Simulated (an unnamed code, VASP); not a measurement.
**Two plane-wave programs on Rb4Sb**

Contents of INCAR:

```
PREC     = Accurate       # precision mode
ENCUT    = 600            # plane-wave cutoff, eV
EDIFF    = 1E-6           # SCF threshold, eV
ISMEAR   = 0              # smearing method
SIGMA    = 0.1            # smearing width, eV
LREAL    = False          # projectors in reciprocal space
LASPH    = True           # aspherical terms in the spheres
NELM     = 60             # most SCF steps
ALGO     = Fast           # electronic algorithm
ISIF     = 3              # what is computed and relaxed
LWAVE    = False          # write WAVECAR
LCHARG   = False          # write CHGCAR
GGA      = PE             # functional
IBRION   = 2              # ionic algorithm
NSW      = 100            # ionic steps
EDIFFG   = -0.01          # ionic threshold
```

KPOINTS

```
regular mesh
0
Gamma
  6 6 6
```

The input POSCAR:

```
Rb4Sb
1.0
   -4.3303721460      4.3303721460      4.3303721460
    4.3303721460     -4.3303721460      4.3303721460
    4.3303721460      4.3303721460     -4.3303721460
Rb Sb
4 1
Direct
    0.5000000000      0.5000000000      0.5000000000
    0.0000000000      0.0000000000      0.5000000000
    0.0000000000      0.5000000000      0.0000000000
    0.5000000000      0.0000000000      0.0000000000
    0.0000000000      0.0000000000      0.0000000000
```

Input for the unnamed code:

```yaml
crystal:
  lattice:
    - [-4.330372146, 4.330372146, 4.330372146]
    - [4.330372146, -4.330372146, 4.330372146]
    - [4.330372146, 4.330372146, -4.330372146]
  atoms:
    - { symbol: Rb, position: [0.5, 0.5, 0.5] }
    - { symbol: Rb, position: [0.0, 0.0, 0.5] }
    - { symbol: Rb, position: [0.0, 0.5, 0.0] }
    - { symbol: Rb, position: [0.5, 0.0, 0.0] }
    - { symbol: Sb, position: [0.0, 0.0, 0.0] }
basis:
  ecutwfc: 420
kpoints:
  mp_grid: { grid: [6, 6, 6] }
hamiltonian:
  xc: pbe
scf:
  occupations: { method: gaussian, width: 0.1 }
output:
  forces: true
  stress: true
  eigenvalues: true
relax:
  adjacent_minimum: "off"
  f_tol: 0.01
  max_steps: 80
  cell: { stress_tol: 0.05 }
```

Alike in both runs: task relaxation of cell and atoms; functional PBE; k mesh 6 × 6 × 6; occupations gaussian, width 0.1 eV; no spin polarisation.

```csv
,VASP,unnamed code
version,VASP 6.6.1,unnamed code
potentials or method,"VASP PAW PBE potentials, release 64 (Rb_sv, Sb)","scalar-relativistic, plane waves, PAW"
plane-wave cutoff (eV),600,420
valence electrons in the cell,41,51
```

The unnamed code gave:

| Item | Value |
| --- | --- |
| gap on the k mesh at the Fermi level, each at its own relaxed structure (eV) | none |
| relaxed volume (Å³/atom) | 67.23 |
| relaxed length of the cell vector where the two differ most in proportion (Å) | 7.587 |

Q: Which values does VASP return?

A: gap on the k mesh at the Fermi level, each at its own relaxed structure (eV): none; relaxed volume (Å³/atom): 67.35; relaxed length of the cell vector where the two differ most in proportion (Å): 7.591.

A gap of «none» marks a metal or a gap that the smearing closes. VASP's potentials hold 41 valence electrons a cell and the unnamed code's 51, so a difference there can come from the potentials and not from the codes.

Neither program's run includes spin-orbit coupling.

Time and hardware:

|  | unnamed code | VASP |
| --- | --- | --- |
| wall time | 27 s | not given |
| run on | 1 thread | 1 core |
| processor | AMD EPYC 7B13 (Zen 3) | Intel Xeon Platinum 8259CL (Skylake/Cascade Lake) |
| launch command | `dft run input.yaml --threads 1 --pin off --max-ram 2560MiB --backend cpu --events-out ev --progress --plain --runs-dir out` | `mpirun -np 1 vasp_std > vasp.out` |

Each run was timed once on a host shared with other jobs, which can slow it. The unnamed code's time covers its whole relaxation, of 4 steps. The unnamed code was a development build. These times show the scale of the cost.
